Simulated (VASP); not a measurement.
Set up this calculation in VASP 6.6.1, as the native input.

```yaml
Task: single point
Functional: PBEsol
Dispersion: D4
Potentials_or_basis: VASP PAW PBE potentials, release 64 (Mn_pv, As)
Cutoff: 520 eV
k_mesh: 5 × 5 × 3
Occupations: methfessel-paxton, width 0.1 eV
Spin: collinear spin, ferromagnetic start
Starting_moments: "[5.2, 5.2, 0.0, 0.0] μB"
Dipole_correction: no
Further_INCAR_settings: ALGO = Normal; EDIFF = 1e-06; NBANDS = 30
```

The structure of MnAs lies in POSCAR:

```
MnAs
1.0
    3.7074000000      0.0205000000      0.0127000000
   -1.8359500000      3.2344300000      0.0259500000
    0.0194900000      0.0572100000      5.7507000000
Mn As
2 2
Direct
    0.0035600000      0.9985200000      0.9926700000
    0.9923500000      0.9978400000      0.5027600000
    0.3299300000      0.6605100000      0.2478400000
    0.6799530320      0.3437947307      0.7509954393
```

One way to write it, as run:

INCAR

```
SYSTEM = MnAs
  PREC = Accurate
  ENCUT = 520
  EDIFF = 1E-6
  ISMEAR = 1
  SIGMA = 0.1
  LREAL = .FALSE.
  LASPH = .TRUE.
  NELM = 150
  ALGO = Normal
  ISIF = 2
  LWAVE = .FALSE.
  LCHARG = .FALSE.
  ISPIN = 2
  MAGMOM = 5.2 5.2 0 0
  LORBIT = 11
  LMAXMIX = 4
  GGA = PS
  IVDW = 13
  NBANDS = 30
```

KPOINTS

```
regular mesh
0
G
  5 5 3
  0 0 0
```

Potentials or basis: VASP PAW PBE potentials, release 64 (Mn_pv, As).

Command:

```sh
$ cat potpaw_PBE.64/Mn_pv/POTCAR potpaw_PBE.64/As/POTCAR > POTCAR
$ mpirun -np 1 vasp_std > vasp.out
```

Results of the run:

The pressure is -10.0 GPa and the largest force is 0.323 eV/Å. The net moment is 6.65 μB per cell, the site moments are Mn +3.31, +3.33; As -0.10 μB and the valence electrons inside the program's atomic spheres are Mn 11.56, 11.54; As 2.77, 2.79. The dispersion energy per atom is -0.224 eV.

Caveat: the k points lie up to 0.39 Å⁻¹ apart; the PAW data sets were made with another functional, which shifts forces and pressure a little; the run started ferromagnetic, and an antiferromagnetic order may lie lower in energy.

Wall time 75 s on 1 thread of Intel(R) Xeon(R) 6975P-C (Granite Rapids), with other jobs on the host, peak memory 0.28 GiB.
